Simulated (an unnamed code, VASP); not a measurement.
## Two plane-wave programs on Fe

```
Fe
1.0
    -2.22670    2.22670    1.21470
     2.22670   -2.22670    1.21470
     2.22670    2.22670   -1.21470
Fe
2
Direct
  0.00000 0.00000 0.00000
  0.75000 0.25000 0.50000
```

Alike in both runs: task relaxation of cell and atoms; functional r2SCAN; k mesh 8 × 8 × 8; occupations gaussian, width 0.1 eV; collinear spin.

```csv
,VASP,unnamed code
version,VASP 6.6.1,unnamed code
potentials or method,"VASP PAW PBE potentials, release 64 (Fe)","scalar-relativistic, plane waves, PAW"
plane-wave cutoff (eV),600,500
valence electrons in the cell,16,32
```

The unnamed code gave:

* gap on the k mesh at the Fermi level, each at its own relaxed structure (eV): none
* net moment per atom (μB): 2.82
* size of the moment on the site where the two differ most (μB): 2.88
* relaxed volume (Å³/atom): 13.09
* relaxed length of the cell vector where the two differ most in proportion (Å): 3.488

Which values does VASP return?

gap on the k mesh at the Fermi level, each at its own relaxed structure (eV): none; net moment per atom (μB): 2.82; size of the moment on the site where the two differ most (μB): 2.86; relaxed volume (Å³/atom): 13.06; relaxed length of the cell vector where the two differ most in proportion (Å): 3.487.

VASP's potentials were made for PBE, not for r2SCAN. Site moments also hang on the region over which each program counts them. A gap of «none» marks a metal or a gap that the smearing closes. VASP's potentials hold 16 valence electrons a cell and the unnamed code's 32, so a difference there can come from the potentials and not from the codes.

The k mesh is coarse, so the values compare programs but aren't converged.
